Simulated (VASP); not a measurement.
# Li3Sm (Fm-3m) in VASP: single point with PBE

Aim: the single point of Li3Sm with PBE.

Everything below comes from runs of VASP 6.6.1. Logs are shortened: lines on timing, memory, paths and dates and some standing lists are left out, and cuts for length are marked.

### Step 1. The cell of the first run

It takes space group Fm-3m (No. 225, cubic). Conventional cell: a = 7.261 Å, b = 7.261 Å, c = 7.261 Å, α = 90.00°, β = 90.00°, γ = 90.00°. Within 4.1 Å of Sm (site symmetry m-3m) lie 14 Li at 3.14 to 3.63 Å. Within 4.1 Å of Li (site symmetry m-3m) lie 8 Li at 3.14 Å and 6 Sm at 3.63 Å. Within 4.1 Å of Li (site symmetry -43m) lie 4 Sm at 3.14 Å and 10 Li at 3.14 to 3.63 Å.

### Step 2. Single point, PBE, collinear spin, ferromagnetic start

The input, INCAR:

```
  PREC = Accurate
  ENCUT = 750
  EDIFF = 1E-6
  ISMEAR = -1
  SIGMA = 0.05
  LREAL = F
  LASPH = T
  NELM = 200
  ALGO = Normal
  ISIF = 2
  LWAVE = F
  LCHARG = F
  ISPIN = 2
  MAGMOM = 6.5 0 0 0
  LORBIT = 11
  LMAXMIX = 6
  GGA = PE
  NBANDS = 24
  GGA_COMPAT = F
```

The input, KPOINTS:

```
Automatic mesh
0
Gamma
  6 6 6
```

The input, POSCAR:

```
Li3Sm
1.0
    0.0000000000      3.6303000000      3.6303000000
    3.6303000000      0.0000000000      3.6303000000
    3.6303000000      3.6303000000      0.0000000000
Sm Li
1 3
Direct
    0.0000000000      0.0000000000      0.0000000000
    0.5000000000      0.5000000000      0.5000000000
    0.7500000000      0.7500000000      0.7500000000
    0.2500000000      0.2500000000      0.2500000000
```

Potentials or basis: VASP PAW PBE potentials, release 64 (Sm, Li_sv).

On the command line:

```console
> cat potpaw_PBE.64/Sm/POTCAR potpaw_PBE.64/Li_sv/POTCAR > POTCAR
> mpirun -np 1 vasp_std > vasp.out
```

OUTCAR:

```text
PREC = Accurate
   ENCUT = 750
   EDIFF = 1E-6
   ISMEAR = -1
   LREAL = F
   LASPH = T
   NELM = 200
   ISIF = 2
   ISPIN = 2
   LORBIT = 11
   GGA = PE

 ion  position               nearest neighbor table
   1  0.000  0.000  0.000-
   2  0.500  0.500  0.500-
   3  0.750  0.750  0.750-
   4  0.250  0.250  0.250-

  LATTYP: Found a face centered cubic cell.
 ALAT       =     7.2606000000

  Lattice vectors:

 A1 = (   0.0000000000,   3.6303000000,   3.6303000000)
 A2 = (   3.6303000000,   0.0000000000,   3.6303000000)
 A3 = (   3.6303000000,   3.6303000000,   0.0000000000)

Analysis of symmetry for initial positions (statically):
=====================================================================
 Subroutine PRICEL returns:
 Original cell was already a primitive cell.

 Routine SETGRP: Setting up the symmetry group for a
 face centered cubic supercell.

 Subroutine GETGRP returns: Found 48 space group operations
 (whereof 48 operations were pure point group operations)
 out of a pool of 48 trial point group operations.

The static configuration has the point symmetry O_h .

Analysis of symmetry for dynamics (positions and initial velocities):
=====================================================================
 Subroutine PRICEL returns:
 Original cell was already a primitive cell.

 Routine SETGRP: Setting up the symmetry group for a
 face centered cubic supercell.

 Subroutine GETGRP returns: Found 48 space group operations
 (whereof 48 operations were pure point group operations)
 out of a pool of 48 trial point group operations.

The dynamic configuration has the point symmetry O_h .

Analysis of structural, dynamic, and magnetic symmetry:
=====================================================================
 Subroutine PRICEL returns:
 Original cell was already a primitive cell.

 Routine SETGRP: Setting up the symmetry group for a
 face centered cubic supercell.

 Subroutine GETGRP returns: Found 48 space group operations
 (whereof 48 operations were pure point group operations)
 out of a pool of 48 trial point group operations.

The overall configuration has the point symmetry O_h .

 Subroutine INISYM returns: Found 48 space group operations
 (whereof 48 operations are pure point group operations),
 and found     1 'primitive' translations

----------------------------------------------------------------------------------------

                                     Primitive cell

  volume of cell :      95.6880

  direct lattice vectors                    reciprocal lattice vectors
     0.000000000  3.630300000  3.630300000    -0.137729664  0.137729664  0.137729664
     3.630300000  0.000000000  3.630300000     0.137729664 -0.137729664  0.137729664
     3.630300000  3.630300000  0.000000000     0.137729664  0.137729664 -0.137729664

  length of vectors
     5.134019495  5.134019495  5.134019495     0.238554776  0.238554776  0.238554776

  position of ions in fractional coordinates (direct lattice)
     0.000000000  0.000000000  0.000000000
     0.500000000  0.500000000  0.500000000
     0.750000000  0.750000000  0.750000000
     0.250000000  0.250000000  0.250000000

  ion indices of the primitive-cell ions
   primitive index   ion index
                 1           1
                 2           2
                 3           3
                 4           4

----------------------------------------------------------------------------------------

 KPOINTS: Automatic mesh

Automatic generation of k-mesh.
 Grid dimensions read from file:
 generate k-points for:    6    6    6

 Generating k-lattice:

  Cartesian coordinates                     Fractional coordinates (reciprocal lattice)
    -0.022954944  0.022954944  0.022954944     0.166666667  0.000000000  0.000000000
     0.022954944 -0.022954944  0.022954944     0.000000000  0.166666667  0.000000000
     0.022954944  0.022954944 -0.022954944     0.000000000  0.000000000  0.166666667

  Length of vectors
     0.039759129  0.039759129  0.039759129

  Shift w.r.t. Gamma in fractional coordinates (k-lattice)
     0.000000000  0.000000000  0.000000000

 Subroutine IBZKPT returns following result:
 ===========================================

 Found     16 irreducible k-points:

 Following reciprocal coordinates:
            Coordinates               Weight
  0.000000  0.000000  0.000000      1.000000
  0.166667  0.000000  0.000000      8.000000
  0.333333  0.000000  0.000000      8.000000
  0.500000  0.000000  0.000000      4.000000
  0.166667  0.166667  0.000000      6.000000
  0.333333  0.166667  0.000000     24.000000
[... 8 lines left out ...]
 -0.333333  0.333333  0.166667     24.000000
 -0.333333  0.500000  0.166667     12.000000
   k-points           NKPTS =     16   k-points in BZ     NKDIM =     16   number of bands    NBANDS=     24
   number of dos      NEDOS =    301   number of ions     NIONS =      4
   total plane-waves  NPLWV = 110592
   dimension x,y,z NGX =    48 NGY =   48 NGZ =   48
   dimension x,y,z NGXF=    96 NGYF=   96 NGZF=   96
   ions per type =               1   3
   NGX,Y,Z   is equivalent  to a cutoff of  15.54, 15.54, 15.54 a.u.
   NGXF,Y,Z  is equivalent  to a cutoff of  31.09, 31.09, 31.09 a.u.
 SYSTEM =  unknown system
   PREC   = accura    normal or accurate (medium, high low for compatibility)
   ISTART =      0    job   : 0-new  1-cont  2-samecut
   ICHARG =      2    charge: 1-file 2-atom 10-const
   ISPIN  =      2    spin polarized calculation?
   LNONCOLLINEAR =      F non collinear calculations
   LSORBIT =      F    spin-orbit coupling
   LASPH  =      T    aspherical Exc in radial PAW
   ENCUT  =  750.0 eV  55.12 Ry    7.42 a.u.  11.46 11.46 11.46*2*pi/ulx,y,z
   NELM   =    200;   NELMIN=  2; NELMDL= -5     # of ELM steps
   EDIFF  = 0.1E-05   stopping-criterion for ELM
   LREAL  =      F    real-space projection
   EDIFFG = 0.1E-04   stopping-criterion for IOM
   NSW    =      0    number of steps for IOM
   IBRION =     -1    ionic relax: 0-MD 1-quasi-New 2-CG
   NFREE  =      0    steps in history (QN), initial steepest desc. (CG)
   ISIF   =      2    stress and relaxation
   ISYM   =      2    0-nonsym 1-usesym 2-fastsym
   POTIM  = 0.5000    time-step for ionic-motion
   TEBEG  =    0.0;   TEEND  =   0.0 temperature during run
   PSTRESS=    0.0 pullay stress
   NELECT =      25.0000    total number of electrons
   NUPDOWN=      -1.0000    fix difference up-down
   EMIN   =  10.00;   EMAX   =-10.00  energy-range for DOS
   EFERMI =   0.00;   METHOD = LEGACY
   ISMEAR =    -1;   SIGMA  =   0.05  broadening in eV -4-tet -1-fermi 0-gaus
   EFERMI_NEDOS =   21; number of points for ismear=-14 and -15
   IALGO  =     38    algorithm
   IMIX   =      4    mixing-type and parameters
     AMIX     =   0.40;   BMIX     =  1.00
     AMIX_MAG =   1.60;   BMIX_MAG =  1.00
  volume/ion in A,a.u.               =      23.92       161.43
  Fermi-wavevector in a.u.,A,eV,Ry     =   1.046572  1.977734 14.902629  1.095312
  Thomas-Fermi vector in A             =   2.181415
   LORBIT       =     11    0 simple, 1 ext, 2 COOP (PROOUT), +10 PAW based schemes
   GGA     = PE    functional components
   LHFCALC =     F    Hartree Fock is set to
   AEXX    =    0.0000 exact exchange contribution
   IVDW    =     0    specifies the selected vdW correction
   LEPSILON=     F    determine dielectric tensor
   LRPA    =     F    only Hartree local field effects (RPA)
 spin polarized calculation
  energy-cutoff  :      750.00
  volume of cell :       95.69
 maximum number of plane-waves:      4500
 NGX is ok and might be reduce to    48

 number of electron      25.0000004 magnetization       7.4521474

 Free energy of the ion-electron system (eV)
  ---------------------------------------------------
  ext. energy  EPLUGINS =         0.00000000
  ---------------------------------------------------
  free energy    TOTEN  =       -14.43819520 eV

  energy without entropy =      -14.34377014  energy(sigma->0) =      -14.39098267

 E-fermi :   1.4609     XC(G=0):  -8.0010

 val. band max:        1.4596448970   @ k =  -0.1667   0.1667   0.0000
 cond. band min:       1.4618734653   @ k =   0.1667   0.1667   0.0000
 fundamental gap:      0.0022285683
 Fermi energy:         1.4609297296

 spin component 1

 k-point     1 :       0.0000    0.0000    0.0000
  band No.  band energies     occupation
      1     -44.9840      1.00000
      2     -44.9813      1.00000
      3     -44.5422      1.00000
      4     -38.6785      1.00000
      5     -18.3317      1.00000
      6     -18.3317      1.00000
[... 16 lines left out ...]
     23       4.8652      0.00000
     24       7.5461      0.00000
[... 381 lines left out ...]
      1     -44.9828      1.00000
      2     -44.9824      1.00000
      3     -44.5423      1.00000
      4     -38.6780      1.00000
      5     -18.3556      1.00000
      6     -18.3487      1.00000
[... 16 lines left out ...]
     23       4.8057      0.00000
     24       8.1670      0.00000
 Fermi energy:         1.4609297296

 spin component 2

 k-point     1 :       0.0000    0.0000    0.0000
  band No.  band energies     occupation
      1     -44.8994      1.00000
      2     -44.8969      1.00000
      3     -44.5183      1.00000
      4     -35.9409      1.00000
      5     -16.2629      1.00000
      6     -16.2629      1.00000
[... 16 lines left out ...]
     23       6.1407      0.00000
     24       8.5042      0.00000
[... 382 lines left out ...]
      2     -44.8978      1.00000
      3     -44.5184      1.00000
      4     -35.9400      1.00000
      5     -16.2942      1.00000
      6     -16.2851      1.00000
[... 16 lines left out ...]
     23       5.8894      0.00000
     24       9.0767      0.00000

------------------------ aborting loop because EDIFF is reached ----------------------------------------

  FORCE on cell =-STRESS in cart. coord.  units (eV):
  Direction    XX          YY          ZZ          XY          YZ          ZX
  --------------------------------------------------------------------------------------
  -------------------------------------------------------------------------------------
  Total        0.9769231      0.9769231      0.9769231     -0.0000000     -0.0000000      0.0000000
  in kB       16.3573674     16.3573674     16.3573674     -0.0000000     -0.0000000      0.0000000
  external PRESSURE =      16.3573674 kB  Pullay stress =       0.0000000 kB

 VOLUME and BASIS-vectors are now :
 -----------------------------------------------------------------------------
  energy-cutoff  :      750.00
  volume of cell :       95.69
      direct lattice vectors                 reciprocal lattice vectors
     0.000000000  3.630300000  3.630300000    -0.137729664  0.137729664  0.137729664
     3.630300000  0.000000000  3.630300000     0.137729664 -0.137729664  0.137729664
     3.630300000  3.630300000  0.000000000     0.137729664  0.137729664 -0.137729664

 POSITION                                       TOTAL-FORCE (eV/Angst)
 -----------------------------------------------------------------------------------
      0.00000      0.00000      0.00000         0.000000      0.000000     -0.000000
      3.63030      3.63030      3.63030         0.000000      0.000000     -0.000000
      5.44545      5.44545      5.44545        -0.000000      0.000000     -0.000000
      1.81515      1.81515      1.81515         0.000000     -0.000000      0.000000
 -----------------------------------------------------------------------------------
    total drift:                               -0.000000     -0.000000      0.000000

  FREE ENERGIE OF THE ION-ELECTRON SYSTEM (eV)
  ---------------------------------------------------
  free  energy   TOTEN  =       -14.4381952040 eV

  energy  without entropy=      -14.3437701411  energy(sigma->0) =      -14.39098267

 total charge

# of ion       s       p       d       f       tot
--------------------------------------------------
    1        2.058   5.646   0.356   5.573  13.633
    2        2.036   0.043   0.000   0.000   2.079
    3        2.041   0.051   0.000   0.000   2.092
    4        2.041   0.051   0.000   0.000   2.092
--------------------------------------------------
tot          8.175   5.791   0.356   5.573  19.896

 magnetization (x)

# of ion       s       p       d       f       tot
--------------------------------------------------
    1       -0.012  -0.069   0.251   5.571   5.741
    2       -0.002   0.017   0.000   0.000   0.016
    3        0.015   0.022   0.000   0.000   0.037
    4        0.015   0.022   0.000   0.000   0.037
--------------------------------------------------
tot          0.016  -0.007   0.251   5.571   5.831
```

Run time: 7.1 min. Hardware: 1 thread of Intel Xeon 8481C, shared host; peak memory 0.48 GiB.

Results:

```
Free energy                                           : -14.4382 eV
Pressure                                              : 1.6 GPa
Net moment                                            : 7.45 μB per cell
Site moments                                          : Sm +5.74; Li +0.02, +0.04 (each value once) μB
Valence electrons inside the program's atomic spheres : Sm 13.63; Li 2.08, 2.09 (each value once)
```

Levels at points of the mesh, in eV from the Fermi level:
Spin up:
| k point | band 15 | band 16 | band 17 | band 18 | band 19 | band 20 |
| --- | --- | --- | --- | --- | --- | --- |
| (0.00, 0.00, 0.00) | -0.09 | 0.02 | 0.02 | 0.02 | 1.77 | 1.77 |
| (0.50, 0.00, 0.00) | -0.16 | -0.05 | -0.05 | 0.02 | 2.05 | 2.29 |
| (0.50, 0.50, 0.00) | -0.20 | -0.20 | -0.03 | 0.63 | 0.63 | 1.61 |
Spin down:
```csv
k point,band 6,band 7,band 8,band 9,band 10,band 11,band 12,band 13
"(0.00, 0.00, 0.00)",-17.72,-17.72,-3.26,0.87,0.87,0.87,2.80,2.80
"(0.50, 0.00, 0.00)",-17.73,-17.73,-1.70,-0.90,0.67,0.67,3.16,3.16
"(0.50, 0.50, 0.00)",-17.74,-17.74,-1.39,-0.19,0.60,1.09,1.09,2.58
```

Caveat: the magnetic or orbital state may not be the lowest; spin-orbit coupling is left out, which moves the levels of the heavy elements; semilocal functionals describe open f shells poorly, which spoils levels, moments and volumes. The state reached can hang on the start; a lower one may exist.
